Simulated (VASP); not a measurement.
A run of VASP 6.6.1 is set up as follows.

File INCAR:

```
ALGO     = Normal         # electronic algorithm
EDIFF    = 1E-7           # SCF threshold, eV
EDIFFG   = -0.01          # ionic threshold
ENCUT    = 500            # plane-wave cutoff, eV
GGA      = PE             # functional
GGA_COMPAT= F            
IBRION   = 2              # ionic algorithm
ISIF     = 3              # what is computed and relaxed
ISMEAR   = 0              # smearing method
LASPH    = T              # aspherical terms in the spheres
LCHARG   = F              # write CHGCAR
LREAL    = F              # projectors in reciprocal space
LWAVE    = F              # write WAVECAR
NELM     = 120            # most SCF steps
NELMIN   = 4            
NSW      = 100            # ionic steps
PREC     = Accurate       # precision mode
SIGMA    = 0.1            # smearing width, eV
```

KPOINTS

```
k-points
0
Gamma
  18 18 18
```

The input POSCAR:

```
B
1.0
   -1.7839752935      1.7839752935      1.7839752935
    1.7839752935     -1.7839752935      1.7839752935
    1.7839752935      1.7839752935     -1.7839752935
B
3
Direct
    0.5000000000      0.0000000000      0.5000000000
    0.5000000000      0.5000000000      0.0000000000
    0.0000000000      0.5000000000      0.5000000000
```

Potentials or basis: VASP PAW PBE potentials, release 64 (B).

Command:

```console
$ cat potpaw_PBE.64/B/POTCAR > POTCAR
$ mpirun -np 1 vasp_std > vasp.out
```

Task: What does it give for the band gap on the k mesh?

Result: Zero (an odd number of electrons rules out a gap without spin polarisation).

Final structure:
```
B
1.0
    -1.78398    1.78398    1.78398
     1.78398   -1.78398    1.78398
     1.78398    1.78398   -1.78398
B
3
Direct
  0.50000 0.00000 0.50000
  0.50000 0.50000 0.00000
  0.00000 0.50000 0.50000
```

Caveat: the relaxation stopped at its first step, so nothing moved; an odd number of electrons without spin polarisation forces a metal; a magnetic or distorted state may lie lower.

Time and hardware: the PBE cell relaxation behind this (3 atoms in its input) needed 18 s of wall time on one MPI rank of Intel Xeon (Emerald Rapids). The host was shared with other jobs, which can slow a run.
